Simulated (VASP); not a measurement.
Set up this calculation in VASP 6.6.1, as the native input.

```yaml
Task: relaxation of cell and atoms
Functional: PBEsol
Potentials_or_basis: VASP PAW PBE potentials, release 64 (B)
Cutoff: 500 eV
k_mesh: 23 × 23 × 23
Occupations: fermi-dirac, width 0.08 eV
Spin: no spin polarisation
Dipole_correction: no
Further_INCAR_settings: ALGO = Normal; EDIFF = 1e-07; IBRION = 2; EDIFFG = -0.005; NSW = 60; ISIF = 3
```

The structure of B lies in POSCAR:

```
B
1.0
    0.0000000000      1.4812480342      1.4812480342
    1.4812480342      0.0000000000      1.4812480342
    1.4812480342      1.4812480342      0.0000000000
B
1
Direct
    0.0000000000      0.0000000000      0.0000000000
```

This isn't the form of B at room conditions, which is rhombohedral.

The input as run:

INCAR

```
ALGO = Normal
EDIFF = 1E-7
EDIFFG = -0.005
ENCUT = 500
GGA = PS
GGA_COMPAT = F
IBRION = 2
ISIF = 3
ISMEAR = -1
LASPH = T
LCHARG = F
LREAL = F
LWAVE = F
NELM = 120
NELMIN = 4
NSW = 60
PREC = Accurate
SIGMA = 0.08
```

KPOINTS

```
k-points
0
Gamma
  23 23 23
```

Potentials or basis: VASP PAW PBE potentials, release 64 (B).

Launch:

```sh
$ cat potpaw_PBE.64/B/POTCAR > POTCAR
$ mpirun -np 1 vasp_std > vasp.out
```

Results of the run:

The relaxed volume is 5.83 Å³/atom and the relaxed cell is a = 2.020 Å, b = 2.020 Å, c = 2.020 Å, α = 60.00°, β = 60.00°, γ = 60.00°. The space group after relaxing (to 0.1 Å) is Fm-3m (No. 225) and the energy gained by relaxing is 55.9 meV/atom. The ionic steps are 3, the pressure after relaxing is 0.0 GPa and the band gap on the k mesh is zero (an odd number of electrons rules out a gap without spin polarisation).

Caveat: the PAW data sets were made with another functional, which shifts forces and pressure a little; an odd number of electrons without spin polarisation forces a metal; a magnetic or distorted state may lie lower.

Wall time 9.1 s on 1 thread of Intel Xeon 8481C, on a shared host, peak memory 0.12 GiB.
